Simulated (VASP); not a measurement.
# Ru in VASP: further runs, part 2 of 2

VASP 6.6.1.

### 4 Single point, PBE (x and y stretched by -2 %, z held)

INCAR

```
  PREC = Accurate
  ENCUT = 520
  EDIFF = 1E-6
  ISMEAR = -1
  SIGMA = 0.03
  LREAL = F
  LASPH = T
  NELM = 80
  ALGO = Normal
  ISIF = 2
  LWAVE = F
  LCHARG = F
  GGA = PE
  NBANDS = 21
```

KPOINTS

```
regular mesh
0
Gamma
  10 10 10
```

POSCAR

```
Ru
1.0
    0.0000000000      2.6724459283      2.7269856412
    2.6724459283      0.0000000000      2.7269856412
    2.6724459283      2.6724459283      0.0000000000
Ru
2
Direct
    0.0000000000      0.0000000000      0.0000000000
    0.2500000000      0.2500000000      0.2500000000
```

Run with:

```sh
> cat potpaw_PBE.64/Ru_pv/POTCAR > POTCAR
> mpirun -np 1 vasp_std > vasp.out
```

Run time: 33 s. Hardware: 1 thread of AMD EPYC 9R45 (Zen 5), shared host; peak memory 0.17 GiB.

Results (log left out):

```
Free energy            : -16.0578 eV
Pressure               : 7.6 GPa
Band gap on the k mesh : zero (band 14 reaches 8.03 eV, above the bottom of band 15 at 7.07 eV)
```

Stress tensor (GPa, compression positive):
```
7.59 0.00 0.00
0.00 7.59 0.00
0.00 0.00 7.50
```

Levels at points of the mesh, in eV from the Fermi level:
| k point | band 11 | band 12 | band 13 | band 14 | band 15 | band 16 | band 17 | band 18 |
| --- | --- | --- | --- | --- | --- | --- | --- | --- |
| (0.00, 0.00, 0.00) | -3.35 | -3.29 | -0.58 | -0.44 | -0.44 | 1.93 | 2.00 | 10.88 |
| (0.50, 0.00, 0.00) | -3.54 | -3.28 | -0.41 | 0.24 | 0.25 | 1.41 | 1.56 | 3.21 |
| (0.50, 0.50, 0.00) | -1.39 | -1.39 | -1.32 | -1.32 | 1.88 | 1.88 | 3.39 | 3.39 |
| (0.50, 0.00, 0.50) | -1.45 | -1.45 | -1.29 | -1.29 | 1.74 | 1.74 | 3.55 | 3.55 |

Caveat: the cell differs from its parent crystal (x and y stretched by -2 %, z held).

### 5 Single point, PBE (z stretched by -2 % at fixed volume)

INCAR

```
SYSTEM = Ru
  PREC = Accurate
  ENCUT = 520
  EDIFF = 1E-7
  ISMEAR = -1
  SIGMA = 0.03
  LREAL = .FALSE.
  LASPH = .TRUE.
  NELM = 100
  ALGO = Normal
  ISIF = 2
  LWAVE = .FALSE.
  LCHARG = .TRUE.
  GGA = PE
  LELF = .TRUE.
  LVHAR = .TRUE.
  NBANDS = 21
```

KPOINTS

```
regular mesh
0
G
  10 10 10
  0 0 0
```

POSCAR

```
Ru
1.0
    0.0000000000      2.7546714845      2.6724459283
    2.7546714845      0.0000000000      2.6724459283
    2.7546714845      2.7546714845      0.0000000000
Ru
2
Direct
    0.0000000000      0.0000000000      0.0000000000
    0.2500000000      0.2500000000      0.2500000000
```

Potentials or basis: VASP PAW PBE potentials, release 64 (Ru_pv).

Run with:

```sh
> cat potpaw_PBE.64/Ru_pv/POTCAR > POTCAR
> mpirun -np 1 vasp_std > vasp.out
```

OUTCAR:

```text
SYSTEM = Ru
   PREC = Accurate
   ENCUT = 520
   EDIFF = 1E-7
   ISMEAR = -1
   LREAL = .FALSE.
   LASPH = .TRUE.
   NELM = 100
   ISIF = 2
   GGA = PE

 ion  position               nearest neighbor table
   1  0.000  0.000  0.000-   2 2.36   2 2.36   2 2.36   2 2.36
   2  0.250  0.250  0.250-   1 2.36   1 2.36   1 2.36   1 2.36

  LATTYP: Found a body centered tetragonal cell.
 ALAT       =     3.8956937733
 C/A-ratio  =     1.3719999999

  Lattice vectors:

 A1 = (   0.0000000000,  -2.7546714845,  -2.6724459283)
 A2 = (   0.0000000000,   2.7546714845,  -2.6724459283)
 A3 = (   2.7546714845,   0.0000000000,   2.6724459283)

Analysis of symmetry for initial positions (statically):
=====================================================================
 Subroutine PRICEL returns:
 Original cell was already a primitive cell.

 Routine SETGRP: Setting up the symmetry group for a
 body centered tetragonal supercell.

 Subroutine GETGRP returns: Found 16 space group operations
 (whereof  8 operations were pure point group operations)
 out of a pool of 16 trial point group operations.

The static configuration has the point symmetry D_2d.
 The point group associated with its full space group is D_4h.

Analysis of symmetry for dynamics (positions and initial velocities):
=====================================================================
 Subroutine PRICEL returns:
 Original cell was already a primitive cell.

 Routine SETGRP: Setting up the symmetry group for a
 body centered tetragonal supercell.

 Subroutine GETGRP returns: Found 16 space group operations
 (whereof  8 operations were pure point group operations)
 out of a pool of 16 trial point group operations.
[... 101 lines left out ...]
   NELM   =    100;   NELMIN=  2; NELMDL= -5     # of ELM steps
   EDIFF  = 0.1E-06   stopping-criterion for ELM
   LREAL  =      F    real-space projection
   EDIFFG = 0.1E-05   stopping-criterion for IOM
   NSW    =      0    number of steps for IOM
   IBRION =     -1    ionic relax: 0-MD 1-quasi-New 2-CG
   NFREE  =      0    steps in history (QN), initial steepest desc. (CG)
   ISIF   =      2    stress and relaxation
   ISYM   =      2    0-nonsym 1-usesym 2-fastsym
   POTIM  = 0.5000    time-step for ionic-motion
   TEBEG  =    0.0;   TEEND  =   0.0 temperature during run
   PSTRESS=    0.0 pullay stress
   NELECT =      28.0000    total number of electrons
   NUPDOWN=      -1.0000    fix difference up-down
   EMIN   =  10.00;   EMAX   =-10.00  energy-range for DOS
   EFERMI =   0.00;   METHOD = LEGACY
   ISMEAR =    -1;   SIGMA  =   0.03  broadening in eV -4-tet -1-fermi 0-gaus
   EFERMI_NEDOS =   21; number of points for ismear=-14 and -15
   IALGO  =     38    algorithm
   IMIX   =      4    mixing-type and parameters
     AMIX     =   0.40;   BMIX     =  1.00
     AMIX_MAG =   1.60;   BMIX_MAG =  1.00
  volume/ion in A,a.u.               =      20.28       136.85
  Fermi-wavevector in a.u.,A,eV,Ry     =   1.446887  2.734220 28.483557  2.093482
  Thomas-Fermi vector in A             =   2.564905
   LORBIT       =      0    0 simple, 1 ext, 2 COOP (PROOUT), +10 PAW based schemes
   GGA     = PE    functional components
[... 5 lines left out ...]
 non-spin polarized calculation
  energy-cutoff  :      520.00
  volume of cell :       40.56
 maximum number of plane-waves:      1103
 NGX is ok and might be reduce to    30
   NGX = 15   NGY = 15   NGZ = 15

 number of electron      27.9999998 magnetization

 Free energy of the ion-electron system (eV)
  ---------------------------------------------------
  ext. energy  EPLUGINS =         0.00000000
  ---------------------------------------------------
  free energy    TOTEN  =       -16.09583310 eV

  energy without entropy =      -16.09139912  energy(sigma->0) =      -16.09361611

 E-fermi :   7.0260     XC(G=0): -11.3374

 val. band max:        7.0219592455   @ k =   0.4000   0.0000   0.0000
 cond. band min:       7.0345306173   @ k =   0.4000   0.0000   0.3000
 fundamental gap:      0.0125713718
 Fermi energy:         7.0259592585

 k-point     1 :       0.0000    0.0000    0.0000
  band No.  band energies     occupation
      1     -36.1306      2.00000
      2     -36.1306      2.00000
      3     -36.0681      2.00000
      4     -35.2445      2.00000
      5     -35.2327      2.00000
      6     -35.2327      2.00000
[... 565 lines left out ...]
     20      14.2165      0.00000
     21      17.7731      0.00000

 [... further k-points ...]
[... 5 lines left out ...]
  --------------------------------------------------------------------------------------
  -------------------------------------------------------------------------------------
  Total        0.0057528      0.0057528      0.1113494      0.0000000     -0.0000000     -0.0000000
  in kB        0.2272558      0.2272558      4.3986548      0.0000000     -0.0000000     -0.0000000
  external PRESSURE =       1.6177221 kB  Pullay stress =       0.0000000 kB

 VOLUME and BASIS-vectors are now :
 -----------------------------------------------------------------------------
  energy-cutoff  :      520.00
  volume of cell :       40.56
      direct lattice vectors                 reciprocal lattice vectors
     0.000000000  2.754671485  2.672445928    -0.181509847  0.181509847  0.187094524
     2.754671485  0.000000000  2.672445928     0.181509847 -0.181509847  0.187094524
     2.754671485  2.754671485  0.000000000     0.181509847  0.181509847 -0.187094524

 POSITION                                       TOTAL-FORCE (eV/Angst)
 -----------------------------------------------------------------------------------
      0.00000      0.00000      0.00000        -0.000000     -0.000000      0.000000
      1.37734      1.37734      1.33622         0.000000      0.000000     -0.000000
 -----------------------------------------------------------------------------------
    total drift:                                0.000000     -0.000000      0.000000

  FREE ENERGIE OF THE ION-ELECTRON SYSTEM (eV)
  ---------------------------------------------------
  free  energy   TOTEN  =       -16.0958330980 eV

  energy  without entropy=      -16.0913991214  energy(sigma->0) =      -16.09361611
```

stdout:

```text
POSCAR found type information on POSCAR Ru
 POSCAR found :  1 types and       2 ions
 scaLAPACK will be used
 LDA part: xc-table for (Slater+PW92), standard interpolation
 POSCAR, INCAR and KPOINTS ok, starting setup
 FFT: planning ... GRIDC
 FFT: planning ... GRID_SOFT
 FFT: planning ... GRID
 WAVECAR not read
 entering main loop
```

Run time: 49 s. Hardware: 1 thread of AMD EPYC 9R45 (Zen 5), shared host; peak memory 0.18 GiB.

What came out:

```yaml
Free_energy: -16.0958 eV
Pressure: 0.2 GPa
Band_gap_on_the_k_mesh: zero (band 14 reaches 7.49 eV, above the bottom of band 15 at 6.57 eV)
```

### 6 The runs side by side

| cell | smearing | gap on the mesh (eV) | pressure (GPa) |
| --- | --- | --- | --- |
| a = 3.857 Å, angles 60.0°, 2 atoms | methfessel-paxton 0.15 eV | none | 0.2 |
| a = 3.857 Å, angles 60.0°, 2 atoms | tetrahedron | none | 0.3 |
| a = 3.818, b = 3.818, c = 3.779 Å, angles 60.3, 60.3, 59.3°, 2 atoms | fermi-dirac 0.03 eV | none | 7.6 |
| a = 3.838, b = 3.838, c = 3.896 Å, angles 59.5, 59.5, 61.0°, 2 atoms | fermi-dirac 0.03 eV | none | 0.2 |

Alike in all rows: task single point; level PBE; potentials or basis VASP PAW PBE potentials, release 64 (Ru_pv); no spin polarisation; k mesh 10 × 10 × 10; cutoff (eV) 520.

Caveats: tetrahedron occupations give inexact forces and stress in metals (some runs).

Absolute energies hang on the potentials; compare differences alone.
